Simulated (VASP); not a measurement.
Set up this calculation in VASP 6.6.1, as the native input.

* Task: relaxation of cell and atoms
* Functional: PBE
* Potentials or basis: VASP PAW PBE potentials, release 64 (Si, O)
* Cutoff: 600 eV
* k mesh: 4 × 4 × 6
* Occupations: gaussian, width 0.01 eV
* Spin: no spin polarisation
* Target pressure: 20 GPa
* Dipole correction: no
* Further INCAR settings: ALGO = Normal; EDIFF = 1e-07; IBRION = 2; EDIFFG = -0.01; NSW = 80; ISIF = 3

The structure of SiO2 lies in POSCAR:

```
SiO2
1.0
    4.1773000000      0.0000000000      0.0000000000
    0.0000000000      4.1773000000      0.0000000000
    0.0000000000      0.0000000000      2.6652000000
Si O
2 4
Direct
    0.0000000000      0.0000000000      0.0000000000
    0.5000000000      0.5000000000      0.5000000000
    0.3059000000      0.3059000000      0.0000000000
    0.1941000000      0.8059000000      0.5000000000
    0.6941000000      0.6941000000      0.0000000000
    0.8059000000      0.1941000000      0.5000000000
```

These files were run (other wordings do the same):

INCAR

```
SYSTEM = SiO2
  ALGO = Normal
  EDIFF = 1E-7
  EDIFFG = -0.01
  ENCUT = 600
  GGA = PE
  GGA_COMPAT = .False.
  IBRION = 2
  ISIF = 3
  ISMEAR = 0
  LASPH = .True.
  LCHARG = .False.
  LREAL = .False.
  LWAVE = .False.
  NELM = 120
  NELMIN = 4
  NSW = 80
  PREC = Accurate
  PSTRESS = 200.0
  SIGMA = 0.01
```

KPOINTS

```
k-points
0
Gamma
  4 4 6
  0 0 0
```

Potentials or basis: VASP PAW PBE potentials, release 64 (Si, O).

Command:

```bash
$ cat potpaw_PBE.64/Si/POTCAR potpaw_PBE.64/O/POTCAR > POTCAR
$ mpirun -np 1 vasp_std > vasp.out
```

Results of the run:

```
Relaxed volume                                             : 7.54 Å³/atom
Relaxed cell                                               : a = 4.124 Å, b = 4.124 Å, c = 2.658 Å, α = 90.00°, β = 90.00°, γ = 90.00°
Space group after relaxing (to 0.1 Å)                      : P4_2/mnm (No. 136)
Energy change on relaxing (the run minimises the enthalpy) : +20.0 meV/atom
Ionic steps                                                : 7
Pressure after relaxing                                    : 20.0 GPa
Band gap on the k mesh                                     : 6.05 eV
```

Caveat: the cell is relaxed towards a set pressure, so the run minimises the enthalpy, not the energy.

Run time: 100 s on 1 thread of Intel Xeon 8481C, with other jobs on the host, peak memory 0.18 GiB.
